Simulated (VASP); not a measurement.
Runs of VASP 6.6.1 on FeO. Symmetry: Fm-3m, No. 225, cubic system. The conventional cell has a = 4.311 Å, b = 4.311 Å, c = 4.311 Å, α = 90.00°, β = 90.00°, γ = 90.00°. Within 2.9 Å of Fe (site symmetry m-3m) lie 6 O at 2.16 Å. O (site symmetry m-3m) has 6 Fe at 2.16 Å within 2.9 Å. 

| smearing | gap on the mesh (eV) | pressure (GPa) | moment (μB) |
| --- | --- | --- | --- |
| fermi-dirac 0.3 eV | none | (a) | 3.99 |
| fermi-dirac 0.05 eV | none | -6.3 | 4.00 |
| fermi-dirac 0.003 eV | none | -6.2 | 4.00 |
| fermi-dirac 0.001 eV | none | -6.2 | 4.00 |

Alike in all rows: task single point; level r2SCAN; potentials or basis VASP PAW PBE potentials, release 64 (Fe, O); spin collinear, ferromagnetic start; cell as given; k mesh 8 × 8 × 8; cutoff (eV) 660.

Question: Fill in the values left out.

Answer: (a) -4.0.

Caveats: the cell stands under tension; the PAW data sets were made with another functional, which shifts forces and pressure a little; a cell with one magnetic atom can't hold antiferromagnetic order, which such compounds often take; semilocal functionals often make such compounds metallic where correlation or magnetic order opens a gap, which also shifts bond lengths; so wide a smearing shifts energies and pressures (at least some runs).

A gap of «none» marks levels without a gap at the run's occupations.

Cost: 4 timed runs behind this (r2SCAN single point; inputs of 2 atoms) needed 1.8 to 3.3 min of wall time each, on one MPI rank of Intel Xeon 8481C. Launch command: `mpirun -np 1 vasp_std > vasp.out`. The hosts were shared with other jobs, which can slow a run.
